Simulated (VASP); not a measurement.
# Rh (Fm-3m) in VASP: a series of runs

The runs below take Rh through single point, with PBE.

Everything below comes from runs of VASP 6.6.1. Logs are shortened: lines on timing, memory, paths and dates and some standing lists are left out, and cuts for length are marked.

## (1) The cell of the first run

Symmetry: Fm-3m, No. 225, cubic system. Conventional cell: a = 3.905 Å, b = 3.905 Å, c = 3.905 Å, α = 90.00°, β = 90.00°, γ = 90.00°. Rh (site symmetry m-3m) has 12 Rh at 2.76 Å within 3.6 Å.

## (2) Single point, PBE (14.89 Å³/atom)

INCAR reads:

```
PREC = Accurate ; ENCUT = 500
EDIFF = 1E-6 ; ISMEAR = 0
SIGMA = 0.1 ; LREAL = F
LASPH = T ; NELM = 120
ALGO = Normal ; ISIF = 2
LWAVE = F ; LCHARG = T
GGA = PE ; LELF = T
LVHAR = T ; NBANDS = 14
GGA_COMPAT = F
```

KPOINTS reads:

```
Automatic mesh
0
Gamma
  18 18 18
```

POSCAR reads:

```
Rh
1.0
    0.0000000000      1.9524742645      1.9524742645
    1.9524742645      0.0000000000      1.9524742645
    1.9524742645      1.9524742645      0.0000000000
Rh
1
Direct
    0.0000000000      0.0000000000      0.0000000000
```

Potentials or basis: VASP PAW PBE potentials, release 64 (Rh_pv).

Command:

```sh
$ cat potpaw_PBE.64/Rh_pv/POTCAR > POTCAR
$ mpirun -np 1 vasp_std > vasp.out
```

OUTCAR:

```text
PREC = Accurate
   ENCUT = 500
   EDIFF = 1E-6
   ISMEAR = 0
   LREAL = F
   LASPH = T
   NELM = 120
   ISIF = 2
   GGA = PE

 ion  position               nearest neighbor table
   1  0.000  0.000  0.000-

  LATTYP: Found a face centered cubic cell.
 ALAT       =     3.9049485290

  Lattice vectors:

 A1 = (   0.0000000000,   1.9524742645,   1.9524742645)
 A2 = (   1.9524742645,   0.0000000000,   1.9524742645)
 A3 = (   1.9524742645,   1.9524742645,   0.0000000000)

Analysis of symmetry for initial positions (statically):
=====================================================================
 Subroutine PRICEL returns:
 Original cell was already a primitive cell.

 Routine SETGRP: Setting up the symmetry group for a
 face centered cubic supercell.

 Subroutine GETGRP returns: Found 48 space group operations
 (whereof 48 operations were pure point group operations)
 out of a pool of 48 trial point group operations.

The static configuration has the point symmetry O_h .

Analysis of symmetry for dynamics (positions and initial velocities):
=====================================================================
 Subroutine PRICEL returns:
 Original cell was already a primitive cell.

 Routine SETGRP: Setting up the symmetry group for a
 face centered cubic supercell.

 Subroutine GETGRP returns: Found 48 space group operations
 (whereof 48 operations were pure point group operations)
 out of a pool of 48 trial point group operations.

The dynamic configuration has the point symmetry O_h .

 Subroutine INISYM returns: Found 48 space group operations
 (whereof 48 operations are pure point group operations),
 and found     1 'primitive' translations

----------------------------------------------------------------------------------------

                                     Primitive cell

  volume of cell :      14.8863

  direct lattice vectors                    reciprocal lattice vectors
     0.000000000  1.952474264  1.952474264    -0.256085322  0.256085322  0.256085322
     1.952474264  0.000000000  1.952474264     0.256085322 -0.256085322  0.256085322
     1.952474264  1.952474264  0.000000000     0.256085322  0.256085322 -0.256085322

  length of vectors
     2.761215585  2.761215585  2.761215585     0.443552788  0.443552788  0.443552788

  position of ions in fractional coordinates (direct lattice)
     0.000000000  0.000000000  0.000000000

  ion indices of the primitive-cell ions
   primitive index   ion index
                 1           1

----------------------------------------------------------------------------------------

 KPOINTS: Automatic mesh

Automatic generation of k-mesh.
 Grid dimensions read from file:
 generate k-points for:   18   18   18

 Generating k-lattice:

  Cartesian coordinates                     Fractional coordinates (reciprocal lattice)
    -0.014226962  0.014226962  0.014226962     0.055555556  0.000000000  0.000000000
     0.014226962 -0.014226962  0.014226962     0.000000000  0.055555556  0.000000000
     0.014226962  0.014226962 -0.014226962     0.000000000  0.000000000  0.055555556

  Length of vectors
     0.024641822  0.024641822  0.024641822

  Shift w.r.t. Gamma in fractional coordinates (k-lattice)
     0.000000000  0.000000000  0.000000000

 Subroutine IBZKPT returns following result:
 ===========================================

 Found    195 irreducible k-points:

 Following reciprocal coordinates:
            Coordinates               Weight
  0.000000  0.000000  0.000000      1.000000
  0.055556  0.000000  0.000000      8.000000
  0.111111  0.000000  0.000000      8.000000
  0.166667  0.000000  0.000000      8.000000
  0.222222  0.000000  0.000000      8.000000
  0.277778  0.000000  0.000000      8.000000
[... 16 lines left out ...]
 -0.277778  0.055556  0.000000     24.000000
 -0.222222  0.055556  0.000000     24.000000
 [... further k-points ...]
   k-points           NKPTS =    195   k-points in BZ     NKDIM =    195   number of bands    NBANDS=     14
   number of dos      NEDOS =    301   number of ions     NIONS =      1
   total plane-waves  NPLWV =   8000
   dimension x,y,z NGX =    20 NGY =   20 NGZ =   20
   dimension x,y,z NGXF=    40 NGYF=   40 NGZF=   40
   ions per type =               1
   NGX,Y,Z   is equivalent  to a cutoff of  12.04, 12.04, 12.04 a.u.
   NGXF,Y,Z  is equivalent  to a cutoff of  24.08, 24.08, 24.08 a.u.
 SYSTEM =  unknown system
   PREC   = accura    normal or accurate (medium, high low for compatibility)
   ISTART =      0    job   : 0-new  1-cont  2-samecut
   ICHARG =      2    charge: 1-file 2-atom 10-const
   ISPIN  =      1    spin polarized calculation?
   LNONCOLLINEAR =      F non collinear calculations
   LSORBIT =      F    spin-orbit coupling
   LASPH  =      T    aspherical Exc in radial PAW
   ENCUT  =  500.0 eV  36.75 Ry    6.06 a.u.   5.03  5.03  5.03*2*pi/ulx,y,z
   NELM   =    120;   NELMIN=  2; NELMDL= -5     # of ELM steps
   EDIFF  = 0.1E-05   stopping-criterion for ELM
   LREAL  =      F    real-space projection
   EDIFFG = 0.1E-04   stopping-criterion for IOM
   NSW    =      0    number of steps for IOM
   IBRION =     -1    ionic relax: 0-MD 1-quasi-New 2-CG
   NFREE  =      0    steps in history (QN), initial steepest desc. (CG)
   ISIF   =      2    stress and relaxation
   ISYM   =      2    0-nonsym 1-usesym 2-fastsym
   POTIM  = 0.5000    time-step for ionic-motion
   TEBEG  =    0.0;   TEEND  =   0.0 temperature during run
   PSTRESS=    0.0 pullay stress
   NELECT =      15.0000    total number of electrons
   NUPDOWN=      -1.0000    fix difference up-down
   EMIN   =  10.00;   EMAX   =-10.00  energy-range for DOS
   EFERMI =   0.00;   METHOD = LEGACY
   ISMEAR =     0;   SIGMA  =   0.10  broadening in eV -4-tet -1-fermi 0-gaus
   EFERMI_NEDOS =   21; number of points for ismear=-14 and -15
   IALGO  =     38    algorithm
   IMIX   =      4    mixing-type and parameters
     AMIX     =   0.40;   BMIX     =  1.00
     AMIX_MAG =   1.60;   BMIX_MAG =  1.00
  volume/ion in A,a.u.               =      14.89       100.46
  Fermi-wavevector in a.u.,A,eV,Ry     =   1.641257  3.101526 36.650349  2.693725
  Thomas-Fermi vector in A             =   2.731758
   LORBIT       =      0    0 simple, 1 ext, 2 COOP (PROOUT), +10 PAW based schemes
   GGA     = PE    functional components
   LHFCALC =     F    Hartree Fock is set to
   AEXX    =    0.0000 exact exchange contribution
   IVDW    =     0    specifies the selected vdW correction
   LEPSILON=     F    determine dielectric tensor
   LRPA    =     F    only Hartree local field effects (RPA)
 non-spin polarized calculation
 Gauss-broadening in eV      SIGMA  =   0.10
  energy-cutoff  :      500.00
  volume of cell :       14.89
 maximum number of plane-waves:       388
   NGX =  9   NGY =  9   NGZ =  9

 number of electron      14.9999993 magnetization

 Free energy of the ion-electron system (eV)
  ---------------------------------------------------
  ext. energy  EPLUGINS =         0.00000000
  ---------------------------------------------------
  free energy    TOTEN  =        -7.22648630 eV

  energy without entropy =       -7.21854720  energy(sigma->0) =       -7.22251675

 E-fermi :  10.5017     XC(G=0): -13.5254

 val. band max:       10.4993102123   @ k =   0.5000   0.2222   0.1111
 cond. band min:      10.5029500156   @ k =   0.5000   0.3889   0.0556
 fundamental gap:      0.0036398033
 Fermi energy:        10.5017175411

 k-point     1 :       0.0000    0.0000    0.0000
  band No.  band energies     occupation
      1     -35.7466      2.00000
      2     -35.7466      2.00000
      3     -35.7466      2.00000
      4       3.1203      2.00000
      5       7.7795      2.00000
      6       7.7795      2.00000
      7       7.7795      2.00000
      8       9.6163      2.00000
      9       9.6163      2.00000
     10      26.5229      0.00000
     11      31.2593      0.00000
     12      31.5387      0.00000
     13      31.5387      0.00000
     14      31.5387      0.00000

 k-point     2 :       0.0556    0.0000    0.0000
  band No.  band energies     occupation
      1     -35.7637      2.00000
      2     -35.7489      2.00000
      3     -35.7489      2.00000
      4       3.2359      2.00000
      5       7.7314      2.00000
      6       7.8231      2.00000
      7       7.8231      2.00000
      8       9.5930      2.00000
      9       9.5930      2.00000
     10      26.6762      0.00000
     11      30.8411      0.00000
     12      31.2601      0.00000
     13      31.6956      0.00000
     14      31.6956      0.00000

 k-point     3 :       0.1111    0.0000    0.0000
  band No.  band energies     occupation
      1     -35.8130      2.00000
      2     -35.7557      2.00000
      3     -35.7557      2.00000
      4       3.5692      2.00000
      5       7.6102      2.00000
      6       7.9370      2.00000
      7       7.9370      2.00000
      8       9.5434      2.00000
      9       9.5434      2.00000
     10      27.0715      0.00000
     11      29.4013      0.00000
     12      31.2592      0.00000
     13      32.1481      0.00000
     14      32.1481      0.00000

 k-point     4 :       0.1667    0.0000    0.0000
  band No.  band energies     occupation
      1     -35.8879      2.00000
      2     -35.7662      2.00000
      3     -35.7662      2.00000
      4       4.0700      2.00000
      5       7.4898      2.00000
      6       8.0646      2.00000
      7       8.0646      2.00000
      8       9.5314      2.00000
      9       9.5314      2.00000
     10      27.3042      0.00000
     11      27.9948      0.00000
     12      31.2590      0.00000
     13      32.8368      0.00000
     14      32.8368      0.00000

 k-point     5 :       0.2222    0.0000    0.0000
  band No.  band energies     occupation
      1     -35.9791      2.00000
      2     -35.7789      2.00000
      3     -35.7789      2.00000
      4       4.6176      2.00000
      5       7.5148      2.00000
      6       8.1189      2.00000
      7       8.1189      2.00000
      8       9.6485      2.00000
      9       9.6485      2.00000
     10      25.8753      0.00000
     11      27.9071      0.00000
[... 276 lines left out ...]
 k-point    22 :      -0.3333    0.0556    0.0000
  band No.  band energies     occupation
      1     -36.1881      2.00000
      2     -35.8269      2.00000
      3     -35.8049      2.00000
      4       5.2143      2.00000
      5       7.8644      2.00000
      6       7.9588      2.00000
      7       8.8083      2.00000
      8      10.1957      1.99998
      9      10.9359      0.00000
     10      21.6253      0.00000
     11      26.9168      0.00000
     12      31.2508      0.00000
     13      31.3599      0.00000
     14      33.3215      0.00000

 k-point    23 :      -0.2778    0.0556    0.0000
  band No.  band energies     occupation
      1     -36.1055      2.00000
      2     -35.8156      2.00000
      3     -35.7915      2.00000
      4       5.1667      2.00000
      5       7.8881      2.00000
      6       8.0862      2.00000
      7       8.0876      2.00000
      8       9.7868      2.00000
      9      10.4522      1.51583
     10      23.5086      0.00000
     11      27.4880      0.00000
     12      31.2574      0.00000
     13      32.0816      0.00000
     14      34.8806      0.00000

 k-point    24 :      -0.2222    0.0556    0.0000
  band No.  band energies     occupation
      1     -36.0130      2.00000
      2     -35.8017      2.00000
      3     -35.7777      2.00000
      4       4.8714      2.00000
      5       7.4658      2.00000
      6       8.1297      2.00000
      7       8.1771      2.00000
      8       9.4594      2.00000
      9      10.0542      2.00000
     10      25.3531      0.00000
     11      27.9051      0.00000
     12      31.2579      0.00000
     13      32.4522      0.00000
     14      34.4026      0.00000

 [... further k-points ...]

------------------------ aborting loop because EDIFF is reached ----------------------------------------

  FORCE on cell =-STRESS in cart. coord.  units (eV):
  Direction    XX          YY          ZZ          XY          YZ          ZX
  --------------------------------------------------------------------------------------
  -------------------------------------------------------------------------------------
  Total       -1.1870856     -1.1870856     -1.1870856      0.0000000      0.0000000      0.0000000
  in kB     -127.7634588   -127.7634588   -127.7634588      0.0000000      0.0000000      0.0000000
  external PRESSURE =    -127.7634588 kB  Pullay stress =       0.0000000 kB

 VOLUME and BASIS-vectors are now :
 -----------------------------------------------------------------------------
  energy-cutoff  :      500.00
  volume of cell :       14.89
      direct lattice vectors                 reciprocal lattice vectors
     0.000000000  1.952474264  1.952474264    -0.256085322  0.256085322  0.256085322
     1.952474264  0.000000000  1.952474264     0.256085322 -0.256085322  0.256085322
     1.952474264  1.952474264  0.000000000     0.256085322  0.256085322 -0.256085322

 POSITION                                       TOTAL-FORCE (eV/Angst)
 -----------------------------------------------------------------------------------
      0.00000      0.00000      0.00000        -0.000000      0.000000      0.000000
 -----------------------------------------------------------------------------------
    total drift:                               -0.000000     -0.000000     -0.000000

  FREE ENERGIE OF THE ION-ELECTRON SYSTEM (eV)
  ---------------------------------------------------
  free  energy   TOTEN  =        -7.2264862955 eV

  energy  without entropy=       -7.2185471982  energy(sigma->0) =       -7.22251675
```

Run time: 14 s. Hardware: 1 thread of AMD EPYC 9R45 (Zen 5), shared host; peak memory 0.12 GiB.

Results:

```
Free energy            : -7.2265 eV
Pressure               : -12.8 GPa
Band gap on the k mesh : zero (an odd number of electrons rules out a gap without spin polarisation)
```

Caveat: the cell stands under tension.

## (3) Single point, PBE (15.31 Å³/atom)

This run uses another cell than the first one, of 15.31 Å³/atom.

INCAR reads:

```
SYSTEM = Rh
  PREC = Accurate
  ENCUT = 500
  EDIFF = 1E-6
  ISMEAR = 0
  SIGMA = 0.1
  LREAL = .FALSE.
  LASPH = .TRUE.
  NELM = 120
  ALGO = Normal
  ISIF = 2
  LWAVE = .FALSE.
  LCHARG = .FALSE.
  GGA = PE
  NBANDS = 14
  GGA_COMPAT = .FALSE.
```

KPOINTS reads:

```
regular mesh
0
G
  18 18 18
  0 0 0
```

POSCAR reads:

```
Rh
1.0
    0.0000000000      1.9707227452      1.9707227452
    1.9707227452      0.0000000000      1.9707227452
    1.9707227452      1.9707227452      0.0000000000
Rh
1
Direct
    0.0000000000      0.0000000000      0.0000000000
```

Potentials or basis: VASP PAW PBE potentials, release 64 (Rh_pv).

Command:

```sh
$ cat potpaw_PBE.64/Rh_pv/POTCAR > POTCAR
$ mpirun -np 1 vasp_std > vasp.out
```

Run time: 14 s. Hardware: 1 thread of AMD EPYC 9R45 (Zen 5), shared host; peak memory 0.12 GiB.

The run converged. Its results:

```yaml
Free_energy: -7.1865 eV
Pressure: -17.6 GPa
Band_gap_on_the_k_mesh: zero (an odd number of electrons rules out a gap without spin polarisation)
```

Levels at points of the mesh, in eV from the Fermi level:
| k point | band 5 | band 6 | band 7 | band 8 | band 9 | band 10 |
| --- | --- | --- | --- | --- | --- | --- |
| (0.00, 0.00, 0.00) | -2.61 | -2.61 | -2.61 | -0.85 | -0.85 | 16.02 |
| (0.50, 0.00, 0.00) | -2.66 | -2.66 | 0.46 | 0.46 | 0.87 | 7.61 |
| (0.50, 0.50, 0.00) | -5.05 | 0.43 | 0.81 | 0.81 | 3.16 | 10.98 |

Caveat: the cell stands under tension.
